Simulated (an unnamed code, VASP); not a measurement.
**One calculation of ZrO2, two programs**

INCAR

```
SYSTEM = ZrO2
  ALGO = Normal
  EDIFF = 1E-6
  ENCUT = 600
  GGA = PE
  GGA_COMPAT = .FALSE.
  ISIF = 2
  ISMEAR = 0
  LASPH = .TRUE.
  LCHARG = .FALSE.
  LREAL = .FALSE.
  LWAVE = .FALSE.
  NBANDS = 60
  NELM = 120
  PREC = Accurate
  SIGMA = 0.02
```

Contents of KPOINTS:

```
k-points
0
G
  6 6 2
  0 0 0
```

Contents of POSCAR:

```
ZrO2
1.0
    4.1521345548      0.0000000000      0.0000000000
    0.0000000000      4.1521345548      0.0000000000
    0.0000000000      0.0000000000     11.0832219004
Zr O
4 8
Direct
    0.0000000000      0.0000000000      0.0000000000
    0.0000000000      0.5000000000      0.2500000000
    0.5000000000      0.5000000000      0.5000000000
    0.5000000000      0.0000000000      0.7500000000
    0.5000000000      0.5000000000      0.3012273367
    0.0000000000      0.0000000000      0.1987726633
    0.0000000000      0.5000000000      0.4487726633
    0.0000000000      0.5000000000      0.0512273367
    0.0000000000      0.0000000000      0.8012273367
    0.5000000000      0.5000000000      0.6987726633
    0.5000000000      0.0000000000      0.9487726633
    0.5000000000      0.0000000000      0.5512273367
```

Input for the unnamed code:

```yaml
crystal:
  lattice:
    - [4.1521345548, 0.0, 0.0]
    - [0.0, 4.1521345548, 0.0]
    - [0.0, 0.0, 11.0832219004]
  atoms:
    - { symbol: Zr, position: [0.0, 0.0, 0.0] }
    - { symbol: Zr, position: [0.0, 0.5, 0.25] }
    - { symbol: Zr, position: [0.5, 0.5, 0.5] }
    - { symbol: Zr, position: [0.5, 0.0, 0.75] }
    - { symbol: O, position: [0.5, 0.5, 0.3012273367] }
    - { symbol: O, position: [0.0, 0.0, 0.1987726633] }
    - { symbol: O, position: [0.0, 0.5, 0.4487726633] }
    - { symbol: O, position: [0.0, 0.5, 0.0512273367] }
    - { symbol: O, position: [0.0, 0.0, 0.8012273367] }
    - { symbol: O, position: [0.5, 0.5, 0.6987726633] }
    - { symbol: O, position: [0.5, 0.0, 0.9487726633] }
    - { symbol: O, position: [0.5, 0.0, 0.5512273367] }
basis:
  ecutwfc: 420
kpoints:
  mp_grid: { grid: [6, 6, 2] }
  band_path: { path: [VBM, CBM], npoints: 2 }
hamiltonian:
  xc: pbe
scf:
  occupations: { method: gaussian, width: 0.02 }
output:
  forces: true
  stress: true
  eigenvalues: true
checkpoint:
  read: start.run
  write: ck
  compress: false
  write_wavefunctions: false
  write_every: 100000
```

Alike in both runs: task single point; functional PBE; k mesh 6 × 6 × 2; occupations gaussian, width 0.02 eV; no spin polarisation.

|  | VASP | unnamed code |
| --- | --- | --- |
| version | VASP 6.6.1 | unnamed code |
| potentials or method | VASP PAW PBE potentials, release 64 (Zr_sv, O), cutoff 600 eV | scalar-relativistic, plane waves, PAW |
| valence electrons in the cell | 96 | 96 |

The unnamed code gave:

| Quantity | Value |
| --- | --- |
| gap on the k mesh at the Fermi level (eV) | 3.62 |
| least direct gap on the mesh (eV) | 3.62 |
| pressure (GPa) | -12.7 |
| traceless stress, the component that is largest in VASP (GPa) | 0.67 |

**Question.** Which values does VASP return?

**Answer.** gap on the k mesh at the Fermi level (eV): 3.61; least direct gap on the mesh (eV): 3.61; pressure (GPa): -12.7; traceless stress, the component that is largest in VASP (GPa): 0.75.

How long it took:

- unnamed code: 65 s of wall time on 1 thread of an Arm Neoverse V2, started by `dft run input.yaml --threads 1 --pin off --max-ram 2560MiB --backend cpu --events-out ev --progress --plain --runs-dir out`.

Each run was timed once on a host shared with other jobs, which can slow it. A run may also have computed things that aren't shown. The unnamed code was a development build.
